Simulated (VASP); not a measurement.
Write the native input for VASP 6.6.1 that does the following.

```yaml
Task: single point
Functional: PBE
Dispersion: D3(BJ)
Potentials_or_basis: VASP PAW PBE potentials, release 64 (O, H, Zn, Cl)
Cutoff: 520 eV
k_mesh: 1 × 1 × 1
Occupations: fermi-dirac, width 0.02 eV
Spin: no spin polarisation
Dipole_correction: no
Further_INCAR_settings: LREAL = Auto; ALGO = Normal; EDIFF = 1e-06; NBANDS = 75
```

The structure of ZnH20Cl2O10 lies in POSCAR:

```
ZnH20Cl2O10
1.0
    7.1530900000      0.0000000000      0.0000000000
    0.0000000000      7.1530900000      0.0000000000
    0.0000000000      0.0000000000      7.1530900000
O H Zn Cl
10 20 1 2
Direct
    0.9357075054      0.1480758665      0.5257587979
    0.6219130474      0.3104392647      0.4113886446
    0.1709191412      0.8028138888      0.5371524754
    0.8986885388      0.4471913537      0.2894133864
    0.2738536772      1.0043911093      0.2461593521
    0.3881119908      0.5623583654      0.6573103372
    0.4430812418      0.3141020174     -0.0541164727
    0.9050354462      1.1704871601     -0.0952455512
    0.7837731666      0.7654174629      0.7234216262
    0.2474175496      0.4351126576      0.2856108339
    0.8296833956      0.2251474538      0.4999377891
    0.9216436533      0.1381221262      0.6689696341
    0.5801968100      0.2102867432      0.3183379491
    0.7207514515      0.3805628057      0.3468151526
    0.2118245402      0.6735690450      0.5533133233
    0.2393790656      0.8550710252      0.4325543227
    0.9367699833      0.5281214133      0.1709610812
    1.0306454973      0.4092636888      0.3416285829
    0.2403716436      0.9159957445      0.1402051421
    0.4049578574      0.9768226039      0.2338010566
    0.3961225149      0.5171890749      0.7909169324
    0.4894248500      0.4907529473      0.6017679073
    0.4792893700      0.1892608649     -0.0035089730
    0.3475281312      0.3666387533      0.0272469660
    0.9206790352      1.2899879632     -0.0096461809
    0.9053569856      1.0620025751     -0.0128056546
    0.6708988703      0.6787975546      0.7220655689
    0.8771733614      0.6827818467      0.7851851438
    0.2879035494      0.5541381417      0.2503813037
    0.3104252847      0.4141426992      0.3962762946
    0.8766840624     -0.1393383838      0.4713627258
    1.1192785216      0.6840959641      0.9993862792
    0.6755122611      0.7969143405      0.2694080460
```

One way to write it, as run:

INCAR

```
  ALGO = Normal
  EDIFF = 1E-6
  ENCUT = 520
  GGA = PE
  GGA_COMPAT = F
  ISIF = 2
  ISMEAR = -1
  IVDW = 12
  LASPH = T
  LCHARG = F
  LREAL = Auto
  LWAVE = F
  NBANDS = 75
  NELM = 120
  PREC = Accurate
  SIGMA = 0.02
```

KPOINTS

```
k-points
0
Gamma
  1 1 1
```

Potentials or basis: VASP PAW PBE potentials, release 64 (O, H, Zn, Cl).

Launch:

```sh
$ cat potpaw_PBE.64/O/POTCAR potpaw_PBE.64/H/POTCAR potpaw_PBE.64/Zn/POTCAR potpaw_PBE.64/Cl/POTCAR > POTCAR
$ mpirun -np 1 vasp_gam > vasp.out
```

Results of the run:

```
Pressure                   : 0.9 GPa
Largest force              : 3.318 eV/Å
Band gap on the k mesh     : 3.83 eV
Dispersion energy per atom : -0.049 eV
```

Caveat: the k points lie up to 0.88 Å⁻¹ apart; the atoms stand as in a frame of molecular dynamics.

Wall time 58 s on 1 thread of Intel Xeon 8481C, with other jobs on the host, peak memory 0.38 GiB.
